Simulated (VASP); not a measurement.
Rb4BaSe3, 8 atoms in the cell. It takes space group Cmmm (No. 65, orthorhombic). The conventional cell has a = 8.677 Å, b = 9.481 Å, c = 11.099 Å, α = 90.00°, β = 90.00°, γ = 90.00°. Within 4.8 Å of Rb (site symmetry 2) lie 3 Se at 3.18 to 4.52 Å and 5 Rb at 4.34 to 4.74 Å and 2 Ba at 4.52 Å. Within 4.8 Å of Ba (site symmetry mmm) lie 8 Se at 3.21 to 4.74 Å and 8 Rb at 4.52 Å. Within 4.4 Å of Se (site symmetry 2/m) lie 2 Rb at 3.18 Å and 2 Ba at 3.21 Å and 4 Se at 3.21 to 4.34 Å. Se (site symmetry mmm) has 4 Se at 3.21 Å and 4 Ba at 4.34 to 4.74 Å and 8 Rb at 4.52 Å within 4.8 Å. The cell was generated, and may not be a known phase.

- Program: VASP 6.6.1
- Task: single point
- Functional: PBE
- Potentials or basis: VASP PAW PBE potentials, release 64 (Rb_sv, Ba_sv, Se)
- Cutoff: 500 eV
- k mesh: 3 × 3 × 1
- Occupations: gaussian, width 0.15 eV
- Spin: no spin polarisation
- Dipole correction: no
- Further INCAR settings: ALGO = Normal; EDIFF = 1e-06; NBANDS = 42

Potentials or basis: VASP PAW PBE potentials, release 64 (Rb_sv, Ba_sv, Se).

Command:

```bash
$ cat potpaw_PBE.64/Rb_sv/POTCAR potpaw_PBE.64/Ba_sv/POTCAR potpaw_PBE.64/Se/POTCAR > POTCAR
$ mpirun -np 1 vasp_std > vasp.out
```

Hardware: 1 thread of Intel(R) Xeon(R) Processor (Emerald Rapids), on a shared host.

Task: How long does it take, and how much memory?

Result: It took 2.3 min on 1 thread of Intel(R) Xeon(R) Processor (Emerald Rapids), on a shared host, peak memory 0.48 GiB. Counts: scf iterations 17, k points 4.
